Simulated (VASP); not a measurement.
Set up this calculation in VASP 6.6.1, as the native input.

```
Task                   : single point
Functional             : LDA
Potentials or basis    : VASP PAW LDA potentials, release 64 (Pt, Pb_d)
Cutoff                 : 520 eV
k mesh                 : 10 × 10 × 7
Occupations            : fermi-dirac, width 0.05 eV
Spin                   : no spin polarisation
Dipole correction      : no
Further INCAR settings : ALGO = Normal; EDIFF = 1e-06; NBANDS = 32
```

The structure of PtPb lies in POSCAR:

```
PtPb
1.0
    4.1925613952      0.0000000000      0.0000000000
   -2.0962806976      3.6308646751      0.0000000000
    0.0000000000      0.0000000000      5.3822612310
Pt Pb
2 2
Direct
    0.3333333333      0.6666666667      0.2500000000
    0.6666666667      0.3333333333      0.7500000000
    0.0000000000      0.0000000000      0.0000000000
    0.0000000000      0.0000000000      0.5000000000
```

The input as run:

INCAR

```
SYSTEM = PtPb
  ALGO = Normal
  EDIFF = 1E-6
  ENCUT = 520
  ISIF = 2
  ISMEAR = -1
  LASPH = .TRUE.
  LCHARG = .FALSE.
  LREAL = .FALSE.
  LWAVE = .FALSE.
  NBANDS = 32
  NELM = 60
  PREC = Accurate
  SIGMA = 0.05
```

KPOINTS

```
k-points
0
G
  10 10 7
  0 0 0
```

Potentials or basis: VASP PAW LDA potentials, release 64 (Pt, Pb_d).

Command:

```sh
$ cat potpaw_LDA.64/Pt/POTCAR potpaw_LDA.64/Pb_d/POTCAR > POTCAR
$ mpirun -np 1 vasp_std > vasp.out
```

Results of the run:

```yaml
Pressure: 13.0 GPa
Band_gap_on_the_k_mesh: zero (bands 24 and 25 overlap by 3.07 eV)
```

Caveat: the stress differs along the axes, from 3 to 32 GPa; spin-orbit coupling is left out, which moves the levels of the heavy elements.

It took 2.3 min on 1 thread of Intel(R) Xeon(R) Platinum 8259CL CPU @ 2.50GHz (Skylake/Cascade Lake), on a shared host, peak memory 0.25 GiB.
